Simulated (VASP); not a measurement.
# Sn7O16 (a cell with a defect) in VASP: notebook

Aim: see how the results for Sn7O16 (a cell with a defect) move with the level of theory and the settings. Levels: LDA, PBE. Tasks: single point.

All numbers are computed with VASP 6.6.1; they aren't measurements. Logs are shortened: lines on timing, memory, paths and dates and some standing lists are left out, and cuts for length are marked.

### 1 The cell of the first run

The cell holds a defect, 23 atoms: a = 6.827 Å, b = 6.827 Å, c = 6.476 Å, α = 90.00°, β = 90.00°, γ = 90.00°.

### 2 Single point, LDA

INCAR

```
ALGO = Normal
EDIFF = 1E-6
ENCUT = 520
GGA_COMPAT = F
ISIF = 2
ISMEAR = -1
LASPH = T
LCHARG = T
LELF = T
LREAL = F
LVHAR = T
LWAVE = F
NBANDS = 114
NELECT = 198.0
NELM = 120
PREC = Accurate
SIGMA = 0.01
```

KPOINTS

```
Automatic mesh
0
Gamma
  1 1 1
  0.25 0.25 0.25
```

POSCAR

```
Sn7O16
1.0
    4.8274600300      4.8274600300      0.0000000000
   -4.8274600300      4.8274600300      0.0000000000
    0.0000000000      0.0000000000      6.4759066800
Sn O
7 16
Direct
    0.0013607900      0.5000065900      0.2387260700
    0.5010897700      0.0000390900      0.2548284400
    0.0011866300     -0.0000214200      0.0009137900
    0.5011870400      0.4999736200      0.5009878100
    0.0010394100      0.5000593800      0.7631268100
    0.5012508500     -0.0001544100      0.7469828100
    0.0011704200      0.0000488400      0.5009286400
    0.0070176000      0.8095863600      0.2505437700
    0.5113672800      0.2912018400      0.2715940100
   -0.0049736200      0.1904917900      0.2503427500
    0.4912242400      0.7090707300      0.2718468200
    0.3035725600      0.0055894400      0.0005813200
    0.8080637700      0.5085059200      0.0011953400
    0.1943339200      0.4917472700      0.0006731900
    0.6988030200     -0.0057705800      0.0011747900
    0.0073541000      0.8095563900      0.7514652200
    0.5111120100      0.2909310000      0.7301529200
   -0.0046595200      0.1905238500      0.7513432600
    0.4908871100      0.7087378900      0.7303884700
    0.2943647300      0.0104540400      0.5005867300
    0.8157251600      0.5070562100      0.5013645600
    0.1866326000      0.4931124800      0.5004404900
    0.7079662800     -0.0105639400      0.5013260800
```

Potentials or basis: VASP PAW LDA potentials, release 64 (Sn_d, O).

Launch:

```
> cat potpaw_LDA.64/Sn_d/POTCAR potpaw_LDA.64/O/POTCAR > POTCAR
> mpirun -np 1 vasp_std > vasp.out
```

OUTCAR:

```text
EDIFF = 1E-6
   ENCUT = 520
   ISIF = 2
   ISMEAR = -1
   LASPH = T
   LREAL = F
   NELECT = 198.0
   NELM = 120
   PREC = Accurate

 ion  position               nearest neighbor table
   1  0.001  0.500  0.239-  13 2.03  14 2.03  10 2.11   8 2.12  22 2.12  21 2.12   5 3.08   5 3.40
                             3 3.74   3 3.75
   2  0.501  0.000  0.255-  11 1.99   9 1.99  15 2.13  20 2.13  12 2.13  23 2.13   6 3.19   6 3.29

   3  0.001  1.000  0.001-  12 2.06  15 2.06  16 2.07  10 2.07   8 2.07  18 2.08   7 3.24   7 3.24
                             5 3.74   1 3.74   1 3.75   5 3.75
   4  0.501  0.500  0.501-   9 2.06  19 2.06  17 2.06  11 2.06  21 2.15  22 2.15
   5  0.001  0.500  0.763-  14 2.03  13 2.03  16 2.11  18 2.11  21 2.12  22 2.12   1 3.08   1 3.40
                             3 3.74   3 3.75
   6  0.501  1.000  0.747-  17 1.99  19 1.99  12 2.13  23 2.13  15 2.13  20 2.13   2 3.19   2 3.29

   7  0.001  0.000  0.501-  20 2.00  23 2.00   8 2.08  18 2.08  16 2.08  10 2.08   3 3.24   3 3.24

   8  0.007  0.810  0.251-   3 2.07   7 2.08   1 2.12
   9  0.511  0.291  0.272-   2 1.99   4 2.06
  10  0.995  0.190  0.250-   3 2.07   7 2.08   1 2.11
  11  0.491  0.709  0.272-   2 1.99   4 2.06
  12  0.304  0.006  0.001-   3 2.06   6 2.13   2 2.13
  13  0.808  0.509  0.001-   1 2.03   5 2.03
  14  0.194  0.492  0.001-   5 2.03   1 2.03
  15  0.699  0.994  0.001-   3 2.06   2 2.13   6 2.13
  16  0.007  0.810  0.751-   3 2.07   7 2.08   5 2.11
  17  0.511  0.291  0.730-   6 1.99   4 2.06
  18  0.995  0.191  0.751-   3 2.08   7 2.08   5 2.11
  19  0.491  0.709  0.730-   6 1.99   4 2.06
  20  0.294  0.010  0.501-   7 2.00   2 2.13   6 2.13
  21  0.816  0.507  0.501-   5 2.12   1 2.12   4 2.15
  22  0.187  0.493  0.500-   1 2.12   5 2.12   4 2.15
  23  0.708  0.989  0.501-   7 2.00   6 2.13   2 2.13

  LATTYP: Found a simple tetragonal cell.
 ALAT       =     6.8270594462
 C/A-ratio  =     0.9485645659

  Lattice vectors:

 A1 = (   4.8274600300,   4.8274600300,   0.0000000000)
 A2 = (  -4.8274600300,   4.8274600300,   0.0000000000)
 A3 = (   0.0000000000,   0.0000000000,   6.4759066800)

Analysis of symmetry for initial positions (statically):
=====================================================================
 Subroutine PRICEL returns:
 Original cell was already a primitive cell.

 Routine SETGRP: Setting up the symmetry group for a
 simple tetragonal supercell.

 Subroutine GETGRP returns: Found  1 space group operations
 (whereof  1 operations were pure point group operations)
 out of a pool of 16 trial point group operations.

The static configuration has the point symmetry C_1 .

Analysis of symmetry for dynamics (positions and initial velocities):
=====================================================================
 Subroutine PRICEL returns:
 Original cell was already a primitive cell.

 Routine SETGRP: Setting up the symmetry group for a
 simple tetragonal supercell.

 Subroutine GETGRP returns: Found  1 space group operations
 (whereof  1 operations were pure point group operations)
 out of a pool of 16 trial point group operations.

The dynamic configuration has the point symmetry C_1 .

 Subroutine INISYM returns: Found  1 space group operations
 (whereof  1 operations are pure point group operations),
 and found     1 'primitive' translations

----------------------------------------------------------------------------------------

                                     Primitive cell

  volume of cell :     301.8339

  direct lattice vectors                    reciprocal lattice vectors
     4.827460030  4.827460030  0.000000000     0.103574136  0.103574136  0.000000000
    -4.827460030  4.827460030  0.000000000    -0.103574136  0.103574136  0.000000000
     0.000000000  0.000000000  6.475906680     0.000000000  0.000000000  0.154418532

  length of vectors
     6.827059446  6.827059446  6.475906680     0.146475947  0.146475947  0.154418532

  position of ions in fractional coordinates (direct lattice)
     0.001360790  0.500006590  0.238726070
     0.501089770  0.000039090  0.254828440
     0.001186630  0.999978580  0.000913790
     0.501187040  0.499973620  0.500987810
     0.001039410  0.500059380  0.763126810
     0.501250850  0.999845590  0.746982810
[... 15 lines left out ...]
     0.186632600  0.493112480  0.500440490
     0.707966280  0.989436060  0.501326080

  ion indices of the primitive-cell ions
   primitive index   ion index
                 1           1
                 2           2
                 3           3
                 4           4
                 5           5
                 6           6
[... 15 lines left out ...]
                22          22
                23          23

----------------------------------------------------------------------------------------

 KPOINTS: Automatic mesh

Automatic generation of k-mesh.
 Grid dimensions read from file:
 generate k-points for:    1    1    1

 Generating k-lattice:

  Cartesian coordinates                     Fractional coordinates (reciprocal lattice)
     0.103574136  0.103574136  0.000000000     1.000000000  0.000000000  0.000000000
    -0.103574136  0.103574136  0.000000000     0.000000000  1.000000000  0.000000000
     0.000000000  0.000000000  0.154418532     0.000000000  0.000000000  1.000000000

  Length of vectors
     0.146475947  0.146475947  0.154418532

  Shift w.r.t. Gamma in fractional coordinates (k-lattice)
     0.250000000  0.250000000  0.250000000

 Subroutine IBZKPT returns following result:
 ===========================================

 Found      4 irreducible k-points:

 Following reciprocal coordinates:
            Coordinates               Weight
  0.250000  0.250000  0.250000      2.000000
 -0.250000  0.250000  0.250000      2.000000
 -0.250000 -0.250000  0.250000      2.000000
  0.250000 -0.250000  0.250000      2.000000
   k-points           NKPTS =      4   k-points in BZ     NKDIM =      4   number of bands    NBANDS=    114
   number of dos      NEDOS =    301   number of ions     NIONS =     23
   total plane-waves  NPLWV = 139968
   dimension x,y,z NGX =    54 NGY =   54 NGZ =   48
   dimension x,y,z NGXF=   108 NGYF=  108 NGZF=   96
   ions per type =               7  16
   NGX,Y,Z   is equivalent  to a cutoff of  13.15, 13.15, 12.32 a.u.
   NGXF,Y,Z  is equivalent  to a cutoff of  26.30, 26.30, 24.64 a.u.
 SYSTEM =  unknown system
   PREC   = accura    normal or accurate (medium, high low for compatibility)
   ISTART =      0    job   : 0-new  1-cont  2-samecut
   ICHARG =      2    charge: 1-file 2-atom 10-const
   ISPIN  =      1    spin polarized calculation?
   LNONCOLLINEAR =      F non collinear calculations
   LSORBIT =      F    spin-orbit coupling
   LASPH  =      T    aspherical Exc in radial PAW
   ENCUT  =  520.0 eV  38.22 Ry    6.18 a.u.  12.69 12.69 12.04*2*pi/ulx,y,z
   NELM   =    120;   NELMIN=  2; NELMDL= -5     # of ELM steps
   EDIFF  = 0.1E-05   stopping-criterion for ELM
   LREAL  =      F    real-space projection
   EDIFFG = 0.1E-04   stopping-criterion for IOM
   NSW    =      0    number of steps for IOM
   IBRION =     -1    ionic relax: 0-MD 1-quasi-New 2-CG
   NFREE  =      0    steps in history (QN), initial steepest desc. (CG)
   ISIF   =      2    stress and relaxation
   ISYM   =      2    0-nonsym 1-usesym 2-fastsym
   POTIM  = 0.5000    time-step for ionic-motion
   TEBEG  =    0.0;   TEEND  =   0.0 temperature during run
   PSTRESS=    0.0 pullay stress
   NELECT =     198.0000    total number of electrons
   NUPDOWN=      -1.0000    fix difference up-down
   EMIN   =  10.00;   EMAX   =-10.00  energy-range for DOS
   EFERMI =   0.00;   METHOD = LEGACY
   ISMEAR =    -1;   SIGMA  =   0.01  broadening in eV -4-tet -1-fermi 0-gaus
   EFERMI_NEDOS =   21; number of points for ismear=-14 and -15
   IALGO  =     38    algorithm
   IMIX   =      4    mixing-type and parameters
     AMIX     =   0.40;   BMIX     =  1.00
     AMIX_MAG =   1.60;   BMIX_MAG =  1.00
  volume/ion in A,a.u.               =      13.12        88.56
  Fermi-wavevector in a.u.,A,eV,Ry     =   1.422462  2.688063 27.529991  2.023397
  Thomas-Fermi vector in A             =   2.543163
   LORBIT       =      0    0 simple, 1 ext, 2 COOP (PROOUT), +10 PAW based schemes
   GGA     = CA    functional components
   LHFCALC =     F    Hartree Fock is set to
   AEXX    =    0.0000 exact exchange contribution
   IVDW    =     0    specifies the selected vdW correction
   LEPSILON=     F    determine dielectric tensor
   LRPA    =     F    only Hartree local field effects (RPA)
 non-spin polarized calculation
  energy-cutoff  :      520.00
  volume of cell :      301.83
 maximum number of plane-waves:      8114
 NGX is ok and might be reduce to    50
   NGX = 25   NGY = 25   NGZ = 25

 number of electron     198.0000018 magnetization

 Free energy of the ion-electron system (eV)
  ---------------------------------------------------
  ext. energy  EPLUGINS =         0.00000000
  ---------------------------------------------------
  free energy    TOTEN  =      -134.24676647 eV

  energy without entropy =     -134.24676647  energy(sigma->0) =     -134.24676647

 E-fermi :   4.9843     XC(G=0): -11.2730

 val. band max:        4.7366661651   @ k =   0.2500  -0.2500   0.2500
 cond. band min:       6.8584925961   @ k =   0.2500  -0.2500   0.2500
 fundamental gap:      2.1218264311
 Fermi energy:         4.9843011232

 k-point     1 :       0.2500    0.2500    0.2500
  band No.  band energies     occupation
      1     -17.4997      2.00000
      2     -17.4482      2.00000
      3     -17.2446      2.00000
      4     -17.0033      2.00000
      5     -16.9103      2.00000
      6     -16.7727      2.00000
[... 103 lines left out ...]
    110      11.9062      0.00000
    111      12.1475      0.00000

 k-point     2 :      -0.2500    0.2500    0.2500
  band No.  band energies     occupation
      1     -17.4997      2.00000
      2     -17.4480      2.00000
      3     -17.2452      2.00000
      4     -17.0033      2.00000
      5     -16.9102      2.00000
      6     -16.7727      2.00000
[... 103 lines left out ...]
    110      11.9266      0.00000
    111      12.1489      0.00000

 k-point     3 :      -0.2500   -0.2500    0.2500
  band No.  band energies     occupation
      1     -17.4996      2.00000
      2     -17.4481      2.00000
      3     -17.2452      2.00000
      4     -17.0034      2.00000
      5     -16.9102      2.00000
      6     -16.7727      2.00000
[... 103 lines left out ...]
    110      11.9034      0.00000
    111      12.1497      0.00000

 k-point     4 :       0.2500   -0.2500    0.2500
  band No.  band energies     occupation
      1     -17.4996      2.00000
      2     -17.4483      2.00000
      3     -17.2447      2.00000
      4     -17.0034      2.00000
      5     -16.9103      2.00000
      6     -16.7727      2.00000
[... 103 lines left out ...]
    110      11.9319      0.00000
    111      12.1460      0.00000
 [bands above 111 left out]

------------------------ aborting loop because EDIFF is reached ----------------------------------------

  FORCE on cell =-STRESS in cart. coord.  units (eV):
  Direction    XX          YY          ZZ          XY          YZ          ZX
  --------------------------------------------------------------------------------------
  -------------------------------------------------------------------------------------
  Total       31.6185867     32.6908783     27.9445942      3.7538521      0.0281894     -0.0190251
  in kB      167.8359863    173.5278638    148.3339081     19.9259846      0.1496334     -0.1009881
  external PRESSURE =     163.2325861 kB  Pullay stress =       0.0000000 kB

 VOLUME and BASIS-vectors are now :
 -----------------------------------------------------------------------------
  energy-cutoff  :      520.00
  volume of cell :      301.83
      direct lattice vectors                 reciprocal lattice vectors
     4.827460030  4.827460030  0.000000000     0.103574136  0.103574136  0.000000000
    -4.827460030  4.827460030  0.000000000    -0.103574136  0.103574136  0.000000000
     0.000000000  0.000000000  6.475906680     0.000000000  0.000000000  0.154418532

 POSITION                                       TOTAL-FORCE (eV/Angst)
 -----------------------------------------------------------------------------------
     -2.40719      2.42033      1.54597        -0.010786     -0.002623     -0.007155
      2.41880      2.41918      1.65025        -0.001928      0.014420      0.030275
     -4.82163      4.83309      0.00592        -0.000917     -0.000544      0.000009
      0.00586      4.83306      3.24435        -0.001973      0.000674     -0.000440
     -2.40900      2.41903      4.94194         0.005718      0.004811      0.006125
     -2.40695      7.24648      4.83739        -0.006219     -0.006364     -0.028358
[... 15 lines left out ...]
     -1.47952      3.28144      3.24081        -0.095841     -0.058804      0.029297
     -1.35878      8.19414      3.24654        -0.072905      0.023580     -0.021599
 -----------------------------------------------------------------------------------
    total drift:                               -0.002519     -0.002813      0.001703

  FREE ENERGIE OF THE ION-ELECTRON SYSTEM (eV)
  ---------------------------------------------------
  free  energy   TOTEN  =      -134.2467664722 eV

  energy  without entropy=     -134.2467664722  energy(sigma->0) =     -134.24676647
```

It took 5.3 min on 1 thread of Intel Xeon 8481C, shared host; peak memory 0.32 GiB.

Results:

* Free energy: -134.2468 eV
* Largest force: 0.410 eV/Å

Forces in eV/Å, atoms in the order of the input:
```
Sn  -0.011 -0.003 -0.007
Sn  -0.002  0.014  0.030
Sn  -0.001 -0.001  0.000
Sn  -0.002  0.001  0.000
Sn   0.006  0.005  0.006
Sn  -0.006 -0.006 -0.028
Sn   0.000 -0.002  0.000
O   -0.090  0.061 -0.012
O    0.061 -0.126  0.247
O    0.098 -0.056  0.001
O   -0.044  0.110  0.244
O    0.071  0.018  0.026
O    0.304  0.275 -0.008
O   -0.301 -0.278  0.007
O   -0.075 -0.015 -0.019
O   -0.099  0.057 -0.001
O    0.051 -0.116 -0.246
O    0.093 -0.063  0.011
O   -0.054  0.123 -0.251
O    0.072 -0.019  0.017
O    0.100  0.055 -0.024
O   -0.096 -0.059  0.029
O   -0.073  0.024 -0.022
```

Caveat: the cell carries a net charge on a neutralising background, which shifts energy and pressure; the cell is charged against a uniform background, so pressure and absolute levels hang on convention; spin-orbit coupling is left out, which moves the levels of the heavy elements.

### 3 Single point, PBE

INCAR

```
SYSTEM = Sn7O16
PREC = Accurate ; ENCUT = 520
EDIFF = 1E-6 ; ISMEAR = -1
SIGMA = 0.01 ; LREAL = .False.
LASPH = .True. ; NELM = 120
ALGO = Normal ; ISIF = 2
LWAVE = .False. ; LCHARG = .False.
GGA = PE ; NBANDS = 114
NELECT = 198.0 ; GGA_COMPAT = .False.
```

KPOINTS is that of step 2.

POSCAR

```
Sn7O16
1.0
    4.8274600300      4.8274600300      0.0000000000
   -4.8274600300      4.8274600300      0.0000000000
    0.0000000000      0.0000000000      6.4759066800
Sn O
7 16
Direct
    0.0003514793      0.5000985305      0.2350699468
    0.5000804561      0.0001310329      0.2511723206
    0.0001773222      0.0000705203     -0.0027423338
    0.5001777270      0.5000655620     -0.5026683091
    0.0000301004      0.5001513212      0.7594706816
    0.5002415394     -0.0000624740      0.7433266823
    0.0001611129      0.0001407781      0.4972725176
    0.0060082947      0.8096782961      0.2468876508
    0.5103579729      0.2912937820      0.2679378877
   -0.0059829287      0.1905837333      0.2466866264
    0.4902149276      0.7091626665      0.2681906967
    0.3025632535      0.0056813752     -0.0030748002
    0.8070544646      0.5085978607     -0.0024607863
    0.1933246122      0.4918392077     -0.0029829368
    0.6977937061     -0.0056786461     -0.0024813310
    0.0063447861      0.8096483299      0.7478090979
    0.5101027049      0.2910229359      0.7264967994
   -0.0056688263      0.1906157891      0.7476871312
    0.4898778026      0.7088298323      0.7267323412
    0.2933554159      0.0105459757      0.4969306023
    0.8147158544      0.5071481480      0.4977084356
    0.1856232903      0.4932044211      0.4967843675
    0.7069569755     -0.0104720034      0.4976699575
```

Potentials or basis: VASP PAW PBE potentials, release 64 (Sn_d, O).

Launch:

```
> cat potpaw_PBE.64/Sn_d/POTCAR potpaw_PBE.64/O/POTCAR > POTCAR
> mpirun -np 1 vasp_std > vasp.out
```

It took 7.5 min on 1 thread of Intel Xeon (Emerald Rapids), shared host; peak memory 0.38 GiB.

The run converged. Its results:

| Quantity | Value |
| --- | --- |
| Free energy | -115.4617 eV |
| Largest force | 0.116 eV/Å |

Forces in eV/Å, atoms in the order of the input:
```
Sn  -0.011 -0.003  0.039
Sn  -0.002  0.016 -0.009
Sn  -0.001  0.000  0.001
Sn  -0.002  0.001  0.000
Sn   0.007  0.005 -0.040
Sn  -0.006 -0.007  0.010
Sn   0.000 -0.001  0.001
O    0.021 -0.020 -0.001
O   -0.036  0.000 -0.027
O   -0.013  0.024  0.012
O    0.054 -0.017 -0.029
O    0.014 -0.007  0.028
O   -0.079 -0.084 -0.009
O    0.082  0.081  0.007
O   -0.019  0.009 -0.020
O    0.011 -0.023 -0.013
O   -0.047  0.010  0.027
O   -0.018  0.017  0.001
O    0.043 -0.004  0.022
O    0.030 -0.020  0.019
O    0.006 -0.008 -0.028
O   -0.002  0.005  0.032
O   -0.031  0.024 -0.024
```

Levels at points of the mesh, in eV from the Fermi level:
```
           k point  band 96  band 97  band 98  band 99  band 100  band 101  band 102  band 103
(0.25, 0.25, 0.25)    -0.71    -0.53    -0.29    -0.26      1.97      3.56      3.65      3.87
```

Caveat: the cell carries a net charge on a neutralising background, which shifts energy and pressure; the cell is charged against a uniform background, so pressure and absolute levels hang on convention; spin-orbit coupling is left out, which moves the levels of the heavy elements.

(Continued in part 2 of 2.)
